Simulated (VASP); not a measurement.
# WS2 (P6_3/mmc) in VASP: relaxation of cell and atoms with PBEsol+D3(BJ)

Aim: the relaxation of cell and atoms of WS2 with PBEsol+D3(BJ).

Everything below comes from runs of VASP 6.6.1. Logs are shortened: lines on timing, memory, paths and dates and some standing lists are left out, and cuts for length are marked.

**1. The cell of the first run**

It takes space group P6_3/mmc (No. 194, hexagonal). Conventional cell: a = 3.115 Å, b = 3.115 Å, c = 11.772 Å, α = 90.00°, β = 90.00°, γ = 120.00°. W (site symmetry -6m2) has 6 S at 2.39 Å and 6 W at 3.11 Å within 3.2 Å. Within 3.3 Å of S (site symmetry 3m) lie 3 W at 2.39 Å and 10 S at 3.11 to 3.28 Å.

**2. Relaxation of cell and atoms, PBEsol+D3(BJ)**

The input, INCAR:

```
SYSTEM = WS2
PREC = Accurate
ENCUT = 600
EDIFF = 1E-6
ISMEAR = 0
SIGMA = 0.02
LREAL = .False.
LASPH = .True.
NELM = 80
ALGO = Normal
ISIF = 3
LWAVE = .False.
LCHARG = .False.
GGA = PS
IVDW = 12
IBRION = 2
NSW = 100
EDIFFG = -0.005
```

The input, KPOINTS:

```
Automatic mesh
0
Gamma
  12 12 4
  0 0 0
```

The input, POSCAR:

```
WS2
1.0
    3.1147478117      0.0000000000      0.0000000000
   -1.5573739059      2.6974507313      0.0000000000
    0.0000000000      0.0000000000     11.7718577107
W S
2 4
Direct
    0.3333333333      0.6666666667      0.2500000000
    0.6666666667      0.3333333333      0.7500000000
    0.3333333333      0.6666666667      0.6164486908
    0.6666666667      0.3333333333      0.1164486908
    0.3333333333      0.6666666667      0.8835513092
    0.6666666667      0.3333333333      0.3835513092
```

Potentials or basis: VASP PAW PBE potentials, release 64 (W_sv, S).

On the command line:

```console
> cat potpaw_PBE.64/W_sv/POTCAR potpaw_PBE.64/S/POTCAR > POTCAR
> mpirun -np 1 vasp_std > vasp.out
```

OUTCAR:

```text
SYSTEM = WS2
   PREC = Accurate
   ENCUT = 600
   EDIFF = 1E-6
   ISMEAR = 0
   LREAL = .False.
   LASPH = .True.
   NELM = 80
   ISIF = 3
   GGA = PS
   IVDW = 12
   IBRION = 2
   NSW = 100
   EDIFFG = -0.005
 IVDW          = 12

 ion  position               nearest neighbor table
   1  0.333  0.667  0.250-   4 2.39   6 2.39   4 2.39   6 2.39   4 2.39   6 2.39
   2  0.667  0.333  0.750-   3 2.39   5 2.39   3 2.39   5 2.39   3 2.39   5 2.39
   3  0.333  0.667  0.616-   2 2.39   2 2.39   2 2.39
   4  0.667  0.333  0.116-   1 2.39   1 2.39   1 2.39
   5  0.333  0.667  0.884-   2 2.39   2 2.39   2 2.39
   6  0.667  0.333  0.384-   1 2.39   1 2.39   1 2.39

  LATTYP: Found a hexagonal cell.
 ALAT       =     3.1147478117
 C/A-ratio  =     3.7793935247

  Lattice vectors:

 A1 = (   3.1147478117,   0.0000000000,   0.0000000000)
 A2 = (  -1.5573739059,   2.6974507313,   0.0000000000)
 A3 = (   0.0000000000,   0.0000000000,  11.7718577107)

Analysis of symmetry for initial positions (statically):
=====================================================================
 Subroutine PRICEL returns:
 Original cell was already a primitive cell.

 Routine SETGRP: Setting up the symmetry group for a
 hexagonal supercell.

 Subroutine GETGRP returns: Found 24 space group operations
 (whereof 12 operations were pure point group operations)
 out of a pool of 24 trial point group operations.

The static configuration has the point symmetry D_3d.
 The point group associated with its full space group is D_6h.

Analysis of symmetry for dynamics (positions and initial velocities):
=====================================================================
 Subroutine PRICEL returns:
 Original cell was already a primitive cell.

 Routine SETGRP: Setting up the symmetry group for a
 hexagonal supercell.

 Subroutine GETGRP returns: Found 24 space group operations
 (whereof 12 operations were pure point group operations)
 out of a pool of 24 trial point group operations.

The dynamic configuration has the point symmetry D_3d.
 The point group associated with its full space group is D_6h.

 Subroutine INISYM returns: Found 24 space group operations
 (whereof 12 operations are pure point group operations),
 and found     1 'primitive' translations

----------------------------------------------------------------------------------------

                                     Primitive cell

  volume of cell :      98.9057

  direct lattice vectors                    reciprocal lattice vectors
     3.114747812  0.000000000  0.000000000     0.321053280  0.185360197  0.000000000
    -1.557373906  2.697450731  0.000000000     0.000000000  0.370720395  0.000000000
     0.000000000  0.000000000 11.771857711     0.000000000  0.000000000  0.084948359

  length of vectors
     3.114747812  3.114747812 11.771857711     0.370720395  0.370720395  0.084948359

  position of ions in fractional coordinates (direct lattice)
     0.333333333  0.666666667  0.250000000
     0.666666667  0.333333333  0.750000000
     0.333333333  0.666666667  0.616448691
     0.666666667  0.333333333  0.116448691
     0.333333333  0.666666667  0.883551309
     0.666666667  0.333333333  0.383551309

  ion indices of the primitive-cell ions
   primitive index   ion index
                 1           1
                 2           2
                 3           3
                 4           4
                 5           5
                 6           6

----------------------------------------------------------------------------------------

 KPOINTS: Automatic mesh

Automatic generation of k-mesh.
 Grid dimensions read from file:
 generate k-points for:   12   12    4

 Generating k-lattice:

  Cartesian coordinates                     Fractional coordinates (reciprocal lattice)
     0.026754440  0.015446683  0.000000000     0.083333333  0.000000000  0.000000000
     0.000000000  0.030893366  0.000000000     0.000000000  0.083333333  0.000000000
     0.000000000  0.000000000  0.021237090     0.000000000  0.000000000  0.250000000

  Length of vectors
     0.030893366  0.030893366  0.021237090

  Shift w.r.t. Gamma in fractional coordinates (k-lattice)
     0.000000000  0.000000000  0.000000000

 Subroutine IBZKPT returns following result:
 ===========================================

 Found     57 irreducible k-points:

 Following reciprocal coordinates:
            Coordinates               Weight
  0.000000  0.000000  0.000000      1.000000
  0.083333 -0.000000  0.000000      6.000000
  0.166667 -0.000000  0.000000      6.000000
  0.250000  0.000000  0.000000      6.000000
  0.333333 -0.000000  0.000000      6.000000
  0.416667 -0.000000  0.000000      6.000000
[... 16 lines left out ...]
  0.250000  0.000000  0.250000     12.000000
  0.333333 -0.000000  0.250000     12.000000
 [... further k-points ...]
   k-points           NKPTS =     57   k-points in BZ     NKDIM =     57   number of bands    NBANDS=     31
   number of dos      NEDOS =    301   number of ions     NIONS =      6
   total plane-waves  NPLWV =  75264
   dimension x,y,z NGX =    28 NGY =   28 NGZ =   96
   dimension x,y,z NGXF=    56 NGYF=   56 NGZF=  192
   ions per type =               2   4
   NGX,Y,Z   is equivalent  to a cutoff of  14.94, 14.94, 13.56 a.u.
   NGXF,Y,Z  is equivalent  to a cutoff of  29.89, 29.89, 27.11 a.u.
 SYSTEM =  WS2
   PREC   = accura    normal or accurate (medium, high low for compatibility)
   ISTART =      0    job   : 0-new  1-cont  2-samecut
   ICHARG =      2    charge: 1-file 2-atom 10-const
   ISPIN  =      1    spin polarized calculation?
   LNONCOLLINEAR =      F non collinear calculations
   LSORBIT =      F    spin-orbit coupling
   LASPH  =      T    aspherical Exc in radial PAW
   ENCUT  =  600.0 eV  44.10 Ry    6.64 a.u.   6.22  6.22 23.51*2*pi/ulx,y,z
   NELM   =     80;   NELMIN=  2; NELMDL= -5     # of ELM steps
   EDIFF  = 0.1E-05   stopping-criterion for ELM
   LREAL  =      F    real-space projection
   EDIFFG = -.5E-02   stopping-criterion for IOM
   NSW    =    100    number of steps for IOM
   IBRION =      2    ionic relax: 0-MD 1-quasi-New 2-CG
   NFREE  =      1    steps in history (QN), initial steepest desc. (CG)
   ISIF   =      3    stress and relaxation
   ISYM   =      2    0-nonsym 1-usesym 2-fastsym
   POTIM  = 0.5000    time-step for ionic-motion
   TEBEG  =    0.0;   TEEND  =   0.0 temperature during run
   PSTRESS=    0.0 pullay stress
   NELECT =      52.0000    total number of electrons
   NUPDOWN=      -1.0000    fix difference up-down
   EMIN   =  10.00;   EMAX   =-10.00  energy-range for DOS
   EFERMI =   0.00;   METHOD = LEGACY
   ISMEAR =     0;   SIGMA  =   0.02  broadening in eV -4-tet -1-fermi 0-gaus
   EFERMI_NEDOS =   21; number of points for ismear=-14 and -15
   IALGO  =     38    algorithm
   IMIX   =      4    mixing-type and parameters
     AMIX     =   0.40;   BMIX     =  1.00
     AMIX_MAG =   1.60;   BMIX_MAG =  1.00
  volume/ion in A,a.u.               =      16.48       111.24
  Fermi-wavevector in a.u.,A,eV,Ry     =   1.321302  2.496899 23.753587  1.745839
  Thomas-Fermi vector in A             =   2.451066
   LORBIT       =      0    0 simple, 1 ext, 2 COOP (PROOUT), +10 PAW based schemes
   GGA     = PS    functional components
   LHFCALC =     F    Hartree Fock is set to
   AEXX    =    0.0000 exact exchange contribution
   IVDW    =    12    specifies the selected vdW correction
   LEPSILON=     F    determine dielectric tensor
   LRPA    =     F    only Hartree local field effects (RPA)
 conjugate gradient relaxation of ions
 non-spin polarized calculation
 Gauss-broadening in eV      SIGMA  =   0.02
  energy-cutoff  :      600.00
  volume of cell :       98.91
 maximum number of plane-waves:      3329
 NGX is ok and might be reduce to    28
   NGX = 13   NGY = 13   NGZ = 47

--------------------------------------- Ionic step        1  -------------------------------------------

 number of electron      52.0000003 magnetization

 Free energy of the ion-electron system (eV)
  ---------------------------------------------------
  ext. energy  EPLUGINS =         0.00000000
  ---------------------------------------------------
  free energy    TOTEN  =       -50.44953838 eV

  energy without entropy =      -50.44953838  energy(sigma->0) =      -50.44953838

------------------------ aborting loop because EDIFF is reached ----------------------------------------

 Edisp (eV)   -2.49758

 E8    (eV) :    -1.6208

  FORCE on cell =-STRESS in cart. coord.  units (eV):
  Direction    XX          YY          ZZ          XY          YZ          ZX
  --------------------------------------------------------------------------------------
  -------------------------------------------------------------------------------------
  Total       0.11830     0.11830     0.15217    -0.00000     0.00000     0.00000
  in kB       1.91630     1.91630     2.46497    -0.00000     0.00000     0.00000
  external pressure =        2.10 kB  Pullay stress =        0.00 kB

 VOLUME and BASIS-vectors are now :
 -----------------------------------------------------------------------------
  energy-cutoff  :      600.00
  volume of cell :       98.91
      direct lattice vectors                 reciprocal lattice vectors
     3.114747812  0.000000000  0.000000000     0.321053280  0.185360197  0.000000000
    -1.557373906  2.697450731  0.000000000     0.000000000  0.370720395  0.000000000
     0.000000000  0.000000000 11.771857711     0.000000000  0.000000000  0.084948359
[... 45 lines left out ...]
 POSITION                                       TOTAL-FORCE (eV/Angst)
 -----------------------------------------------------------------------------------
     -0.00000      1.80001      2.94657         0.000000      0.000000      0.000000
      1.55886      0.90001      8.83970        -0.000000     -0.000000      0.000000
     -0.00000      1.80001      7.26472         0.000000      0.000000      0.060019
      1.55886      0.90001      1.37159         0.000000      0.000000      0.060019
     -0.00000      1.80001     10.41467        -0.000000     -0.000000     -0.060019
      1.55886      0.90001      4.52154        -0.000000      0.000000     -0.060019
 -----------------------------------------------------------------------------------
    total drift:                               -0.000000      0.000000     -0.000000

  FREE ENERGIE OF THE ION-ELECTRON SYSTEM (eV)
  ---------------------------------------------------
  free  energy   TOTEN  =       -52.9467525170 eV

  energy  without entropy=      -52.9467525170  energy(sigma->0) =      -52.94675252

--------------------------------------- Ionic step        3  -------------------------------------------

 number of electron      52.0000003 magnetization

 Free energy of the ion-electron system (eV)
  ---------------------------------------------------
  ext. energy  EPLUGINS =         0.00000000
  ---------------------------------------------------
  free energy    TOTEN  =       -50.45185842 eV

  energy without entropy =      -50.45185842  energy(sigma->0) =      -50.45185842

 E-fermi :   8.7762     XC(G=0): -11.5806

 val. band max:        8.4508825965   @ k =   0.0000   0.0000   0.0000
 cond. band min:       9.1315628386   @ k =   0.1667   0.1667   0.0000
 fundamental gap:      0.6806802421
 Fermi energy:         8.7762357697

 k-point     1 :       0.0000    0.0000    0.0000
  band No.  band energies     occupation
      1     -66.1907      2.00000
      2     -66.1906      2.00000
      3     -30.4962      2.00000
      4     -30.4961      2.00000
      5     -30.2685      2.00000
      6     -30.2685      2.00000
[... 805 lines left out ...]
     30      10.6554      0.00000
     31      11.3476      0.00000

 [... further k-points ...]

------------------------ aborting loop because EDIFF is reached ----------------------------------------

 Edisp (eV)   -2.49532

 E8    (eV) :    -1.6193

  FORCE on cell =-STRESS in cart. coord.  units (eV):
  Direction    XX          YY          ZZ          XY          YZ          ZX
  --------------------------------------------------------------------------------------
  -------------------------------------------------------------------------------------
  Total       0.00879     0.00879     0.00856    -0.00000    -0.00000    -0.00000
  in kB       0.14220     0.14220     0.13862    -0.00000    -0.00000    -0.00000
  external pressure =        0.14 kB  Pullay stress =        0.00 kB

 VOLUME and BASIS-vectors are now :
 -----------------------------------------------------------------------------
  energy-cutoff  :      600.00
  volume of cell :       98.99
      direct lattice vectors                 reciprocal lattice vectors
     3.115585226 -0.000000000  0.000000000     0.320966986  0.185310376 -0.000000000
    -1.557792613  2.698175954  0.000000000     0.000000000  0.370620752 -0.000000000
     0.000000000  0.000000000 11.775928809    -0.000000000 -0.000000000  0.084918992

 POSITION                                       TOTAL-FORCE (eV/Angst)
 -----------------------------------------------------------------------------------
     -0.00000      1.79878      2.94398         0.000000     -0.000000      0.000000
      1.55779      0.89939      8.83195        -0.000000      0.000000      0.000000
     -0.00000      1.79878      7.25900         0.000000      0.000000      0.003829
      1.55779      0.89939      1.37104         0.000000     -0.000000      0.003829
     -0.00000      1.79878     10.40489        -0.000000      0.000000     -0.003829
      1.55779      0.89939      4.51693        -0.000000     -0.000000     -0.003829
 -----------------------------------------------------------------------------------
    total drift:                               -0.000000      0.000000     -0.000000

  FREE ENERGIE OF THE ION-ELECTRON SYSTEM (eV)
  ---------------------------------------------------
  free  energy   TOTEN  =       -52.9471800370 eV

  energy  without entropy=      -52.9471800370  energy(sigma->0) =      -52.94718004

 reached required accuracy - stopping structural energy minimisation
```

Wall time 15 min (1 thread of Intel Xeon 8259CL, shared host); peak memory 0.39 GiB.

Results:

```yaml
Free_energy: -52.9472 eV
Relaxed_volume: 16.50 Å³/atom
Relaxed_cell: a = 3.116 Å, b = 3.116 Å, c = 11.776 Å, α = 90.00°, β = 90.00°, γ = 120.00°
Space_group_after_relaxing_to_0.1_Å: P6_3/mmc (No. 194)
Energy_gained_by_relaxing: 0.0 meV/atom
Ionic_steps: 3
Pressure_after_relaxing: 0.0 GPa
Largest_force_after_relaxing: 0.004 eV/Å
Band_gap_on_the_k_mesh: 0.68 eV (least direct gap 1.92 eV)
Dispersion_energy_per_atom: -0.416 eV
```

Forces in eV/Å, atoms in the order of the input:
```
W    0.000  0.000  0.000
W    0.000  0.000  0.000
S    0.000  0.000  0.004
S    0.000  0.000  0.004
S    0.000  0.000 -0.004
S    0.000  0.000 -0.004
```

Final structure:
```
W S
1.0
     3.11559    0.00000    0.00000
    -1.55779    2.69818    0.00000
     0.00000    0.00000   11.77593
W S
2 4
Direct
  0.33333 0.66667 0.25000
  0.66667 0.33333 0.75000
  0.33333 0.66667 0.61643
  0.66667 0.33333 0.11643
  0.33333 0.66667 0.88357
  0.66667 0.33333 0.38357
```

Caveat: the PAW data sets were made with another functional, which shifts forces and pressure a little; spin-orbit coupling is left out, which moves the levels of the heavy elements. A k mesh can miss the band edges.
